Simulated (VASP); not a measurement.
Runs of VASP 6.6.1 on Ir. The structure is that of space group Fm-3m (No. 225), or close to it. The cells are those of the table. 

```tsv
cell	further INCAR settings	gap on the mesh (eV)	pressure (GPa)
a = 2.655, b = 2.757, c = 3.900 Å, 2 atoms	ALGO = Fast; EDIFF = 1e-07; NBANDS = 16	none	6.9
a = 2.682, b = 2.743, c = 3.898 Å, 2 atoms	ALGO = Fast; EDIFF = 1e-06; NBANDS = 16	none	4.8
a = 2.819, b = 2.728, c = 3.831 Å, 2 atoms	ALGO = Fast; EDIFF = 1e-06; NBANDS = 16	none	(a)
a = 2.710, b = 2.740, c = 3.884 Å, 2 atoms	ALGO = Fast; EDIFF = 1e-06; NBANDS = 16	none	2.5
a = 2.682, b = 2.751, c = 3.890 Å, 2 atoms	ALGO = Fast; EDIFF = 1e-07; NBANDS = 16	none	(b)
```

Alike in all rows: task single point; level PBE; potentials or basis VASP PAW PBE potentials, release 64 (Ir); no spin polarisation; k mesh 18 × 18 × 14; cutoff (eV) 520; smearing gaussian 0.1 eV.

Q: Estimate the missing entries.

A: (a) -4.3; (b) 4.5.

Caveats: spin-orbit coupling is left out, which moves the levels of the heavy elements; the stress differs along the axes, from 1 to 10 GPa (at least some runs); the stress differs along the axes, from 1 to 7 GPa (at least some runs); the stress differs along the axes, from -7 to 0 GPa (at least some runs); the stress differs along the axes, from 1 to 6 GPa (at least some runs).

A k mesh can miss the band edges, and the runs leave out spin-orbit coupling on Ir.

A gap of «none» marks levels without a gap at the run's occupations.

Cost: 5 timed runs behind this (PBE single point; inputs of 2 atoms) took 3 to 4.4 min of wall time each (median 3.4 min), on one MPI rank of Intel Xeon Platinum 8259CL (Skylake/Cascade Lake) or Intel Xeon Platinum 8488C (Sapphire Rapids). Launch command: `mpirun -np 1 vasp_std > vasp.out`. The hosts were shared with other jobs, which can slow a run.
